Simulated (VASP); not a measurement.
# GaAs in VASP: notebook, part 2 of 2

VASP 6.6.1. Earlier steps stand in the parts before.

### 3 Single point, PBE

This run uses another cell than the first one.

INCAR reads:

```
SYSTEM = GaAs
PREC     = Accurate       ! precision mode
ENCUT    = 400            ! plane-wave cutoff, eV
EDIFF    = 1E-6           ! SCF threshold, eV
ISMEAR   = 0              ! smearing method
SIGMA    = 0.02           ! smearing width, eV
LREAL    = .FALSE.        ! projectors in reciprocal space
LASPH    = .TRUE.         ! aspherical terms in the spheres
NELM     = 120            ! most SCF steps
ALGO     = Normal         ! electronic algorithm
ISIF     = 2              ! what is computed and relaxed
LWAVE    = .FALSE.        ! write WAVECAR
LCHARG   = .TRUE.         ! write CHGCAR
LDIPOL   = .TRUE.       
IDIPOL   = 3            
DIPOL    = 0.5 0.5 0.500
GGA      = PE             ! functional
LELF     = .TRUE.         ! ELF
LVHAR    = .TRUE.       
LVACPOTAV= .TRUE.       
NBANDS   = 16             ! bands
GGA_COMPAT= .FALSE.      
NELMDL   = -8
```

KPOINTS reads:

```
regular mesh
0
G
  9 9 1
  0 0 0
```

POSCAR reads:

```
GaAs
1.0
    4.0520000000      0.0000000000      0.0000000000
   -2.0260000000      3.5091349361      0.0000000000
    0.0000000000      0.0000000000     28.0000000000
Ga As
1 1
Direct
    0.3333333333      0.6666666667      0.5178571429
    0.6666666667      0.3333333333      0.4821428571
```

Potentials or basis: VASP PAW PBE potentials, release 64 (Ga_d, As).

Started as:

```sh
$ cat potpaw_PBE.64/Ga_d/POTCAR potpaw_PBE.64/As/POTCAR > POTCAR
$ mpirun -np 1 vasp_std > vasp.out
```

OUTCAR:

```text
SYSTEM = GaAs
   PREC = Accurate
   ENCUT = 400
   EDIFF = 1E-6
   ISMEAR = 0
   LREAL = .FALSE.
   LASPH = .TRUE.
   NELM = 120
   ISIF = 2
   GGA = PE
   NELMDL = -8

 ion  position               nearest neighbor table
   1  0.333  0.667  0.518-   2 2.54   2 2.54   2 2.54
   2  0.667  0.333  0.482-   1 2.54   1 2.54   1 2.54

  LATTYP: Found a hexagonal cell.
 ALAT       =     4.0520000000
 C/A-ratio  =     6.9101678184

  Lattice vectors:
[... 407 lines left out ...]

  FORCE on cell =-STRESS in cart. coord.  units (eV):
  Direction    XX          YY          ZZ          XY          YZ          ZX
  --------------------------------------------------------------------------------------
  -------------------------------------------------------------------------------------
  Total       -1.1349928     -1.1349928     -1.7069225     -0.0000000      0.0000000      0.0000000
  in kB       -4.5674747     -4.5674747     -6.8690526     -0.0000000      0.0000000      0.0000000
  external PRESSURE =      -5.3346673 kB  Pullay stress =       0.0000000 kB

 VOLUME and BASIS-vectors are now :
 -----------------------------------------------------------------------------
  energy-cutoff  :      400.00
  volume of cell :      398.13
      direct lattice vectors                 reciprocal lattice vectors
     4.052000000  0.000000000  0.000000000     0.246791708  0.142485259  0.000000000
    -2.026000000  3.509134936  0.000000000     0.000000000  0.284970518  0.000000000
     0.000000000  0.000000000 28.000000000     0.000000000  0.000000000  0.035714286

 POSITION                                       TOTAL-FORCE (eV/Angst)
 -----------------------------------------------------------------------------------
     -0.00000      2.33942     14.50000         0.000000      0.000000     -1.649230
      2.02600      1.16971     13.50000        -0.000000      0.000000      1.649230
 -----------------------------------------------------------------------------------
    total drift:                                0.000004     -0.000002      0.001394

  FREE ENERGIE OF THE ION-ELECTRON SYSTEM (eV)
  ---------------------------------------------------
  free  energy   TOTEN  =        -7.1461834692 eV

  energy  without entropy=       -7.1461834692  energy(sigma->0) =       -7.14618347

 vacuum level on the upper side and lower side of the slab         0.336         1.502
```

OSZICAR:

```text
N       E                     dE             d eps       ncg     rms          rms(c)
DAV:   1     0.668336332383E+02    0.66834E+02   -0.62468E+03   480   0.650E+02
DAV:   2    -0.105081056127E+01   -0.67884E+02   -0.65091E+02   480   0.150E+02
DAV:   3    -0.726512938792E+01   -0.62143E+01   -0.61602E+01   512   0.461E+01
[... 17 lines left out ...]
DAV:  21    -0.714614279583E+01   -0.30717E-04   -0.10997E-06   440   0.389E-03    0.661E-04
DAV:  22    -0.714617193200E+01   -0.29136E-04   -0.14608E-06   400   0.284E-03    0.293E-04
DAV:  23    -0.714617842734E+01   -0.64953E-05   -0.14039E-07   392   0.143E-03    0.360E-04
DAV:  24    -0.714618306278E+01   -0.46354E-05   -0.11449E-07   368   0.145E-03    0.113E-04
DAV:  25    -0.714618346915E+01   -0.40638E-06   -0.10414E-08   416   0.545E-04
   1 F= -.71461835E+01 E0= -.71461835E+01  d E =-.209430E-13
```

Wall time 98 s (1 thread of Intel Xeon 8481C, shared host); peak memory 0.4 GiB.

Results:

- Free energy: -7.1462 eV
- Largest force: 1.649 eV/Å
- Band gap on the k mesh: 0.49 eV (least direct gap 1.00 eV)

Forces on the atoms (eV/Å):
```
Ga   0.000  0.000 -1.649
As   0.000  0.000  1.649
```

Levels at points of the mesh, in eV from the valence-band top:
```tsv
k point	band 7	band 8	band 9	band 10	band 11	band 12
(0.00, 0.00, 0.00)	-3.85	0.00	0.00	1.00	2.07	3.72
```

Caveat: semilocal functionals underestimate gaps, and a narrow one can read as zero.

### 4 Single point, PBE

This run uses another cell than the first one.

INCAR reads:

```
SYSTEM = GaAs
  ALGO = Normal
  DIPOL = 0.5 0.5 0.500
  EDIFF = 1E-6
  ENCUT = 400
  GGA = PE
  GGA_COMPAT = .FALSE.
  IDIPOL = 3
  ISIF = 2
  ISMEAR = 0
  LASPH = .TRUE.
  LCHARG = .TRUE.
  LDIPOL = .TRUE.
  LELF = .TRUE.
  LREAL = .FALSE.
  LVACPOTAV = .TRUE.
  LVHAR = .TRUE.
  LWAVE = .FALSE.
  NBANDS = 16
  NELM = 120
  NELMDL = -8
  PREC = Accurate
  SIGMA = 0.02
```

KPOINTS reads:

```
k-points
0
G
  9 9 1
  0 0 0
```

POSCAR reads:

```
GaAs
1.0
    4.0520000000      0.0000000000      0.0000000000
   -2.0260000000      3.5091349361      0.0000000000
    0.0000000000      0.0000000000     28.0000000000
Ga As
1 1
Direct
    0.3333333333      0.6666666667      0.5076607143
    0.6666666667      0.3333333333      0.4923392857
```

Started as:

```sh
$ cat potpaw_PBE.64/Ga_d/POTCAR potpaw_PBE.64/As/POTCAR > POTCAR
$ mpirun -np 1 vasp_std > vasp.out
```

Wall time 1.8 min (1 thread of Intel Xeon 8481C, shared host); peak memory 0.4 GiB.

It converged, with:

| Quantity | Value |
| --- | --- |
| Free energy | -7.4404 eV |
| Largest force | 0.289 eV/Å |
| Band gap on the k mesh | 0.68 eV (least direct gap 1.13 eV) |

Forces on the atoms (eV/Å):
```
Ga   0.000  0.000  0.289
As   0.000  0.000 -0.289
```

Levels at points of the mesh, in eV from the valence-band top:
| k point | band 7 | band 8 | band 9 | band 10 | band 11 | band 12 |
| --- | --- | --- | --- | --- | --- | --- |
| (0.00, 0.00, 0.00) | -2.33 | -0.45 | -0.45 | 0.68 | 3.65 | 4.79 |

Caveat: semilocal functionals underestimate gaps, and a narrow one can read as zero.

### 5 Summary

```csv
cell,gap on the mesh (eV),largest force (eV/Å)
"a = 4.118, b = 4.118, c = 28.000 Å, angles 90.0, 90.0, 120.0°, 2 atoms, atomic positions A",none,0.18
"a = 4.052, b = 4.052, c = 28.000 Å, angles 90.0, 90.0, 120.0°, 2 atoms, atomic positions B",0.49,1.65
"a = 4.052, b = 4.052, c = 28.000 Å, angles 90.0, 90.0, 120.0°, 2 atoms, atomic positions C",0.68,0.29
```

Alike in all rows: task single point; level PBE; potentials or basis VASP PAW PBE potentials, release 64 (Ga_d, As); no spin polarisation; k mesh 9 × 9 × 1; cutoff (eV) 400; smearing gaussian 0.02 eV.

Caveats: semilocal functionals underestimate gaps, and a narrow one can read as zero (at least some runs).

Total energies depend on the potentials used, so only differences within one code and one set of settings carry meaning.
